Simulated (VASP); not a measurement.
A run of VASP 6.6.1 is set up as follows.

POSCAR

```
Al3BP4
1.0
    3.7015257158      0.0000000000      0.0000000000
    0.0000000000      3.7241193764      5.3027528975
    0.0000000000     -3.7241193764      5.3027528975
B Al P
1 3 4
Direct
    0.0000000000     -0.0024639437     -0.0024639437
    0.5000000000     -0.0004654112      0.5015317901
    0.5000000000      0.5015317901     -0.0004654112
    0.0000000000      0.4975312401      0.4975312401
    0.5000000000      0.1071421695      0.1071421695
    0.0000000000      0.1121258851      0.6606848371
    0.0000000000      0.6606848371      0.1121258851
    0.5000000000      0.6239134330      0.6239134330
```

The input INCAR.step1:

```
SYSTEM = Al3BP4
PREC = Accurate
ENCUT = 420
EDIFF = 1E-5
ISMEAR = 0
SIGMA = 0.01
LREAL = .False.
LASPH = .True.
NELM = 120
ALGO = Normal
ISIF = 2
LWAVE = .True.
LCHARG = .False.
NBANDS = 26
GGA = PE
GGA_COMPAT = .False.
```

INCAR.step2

```
SYSTEM = Al3BP4
PREC = Accurate
ENCUT = 420
EDIFF = 1E-6
ISMEAR = 0
SIGMA = 0.01
LREAL = .False.
LASPH = .True.
NELM = 120
ALGO = Normal
ISIF = 2
LWAVE = .False.
LCHARG = .False.
GGA = PE
LHFCALC = .True.
AEXX = 0.25
PRECFOCK = Normal
NBANDS = 26
ISTART = 1
GGA_COMPAT = .False.
```

The input KPOINTS:

```
Automatic mesh
0
Gamma
  4 2 2
  0 0 0
```

Potentials or basis: VASP PAW PBE potentials, release 64 (B, Al, P).

Launch:

```sh
$ cat potpaw_PBE.64/B/POTCAR potpaw_PBE.64/Al/POTCAR potpaw_PBE.64/P/POTCAR > POTCAR
$ cp INCAR.step1 INCAR
$ mpirun -np 1 vasp_std > vasp.out
$ cp INCAR.step2 INCAR
$ mpirun -np 1 vasp_std > vasp.out
```

(1) Estimate the band gap on the k mesh.

(2) Estimate the pressure.

## Answers

(1) 2.44 eV (least direct gap 2.54 eV).

(2) -0.8 GPa.

Caveat: the k points lie up to 0.52 Å⁻¹ apart; the PAW data sets were made with another functional, which shifts forces and pressure a little.

Time and hardware: the PBE0 single point behind this (8 atoms in its input) took 22 min of wall time on one MPI rank of virtual AMD Turin. The host was shared with other jobs, which can slow a run.
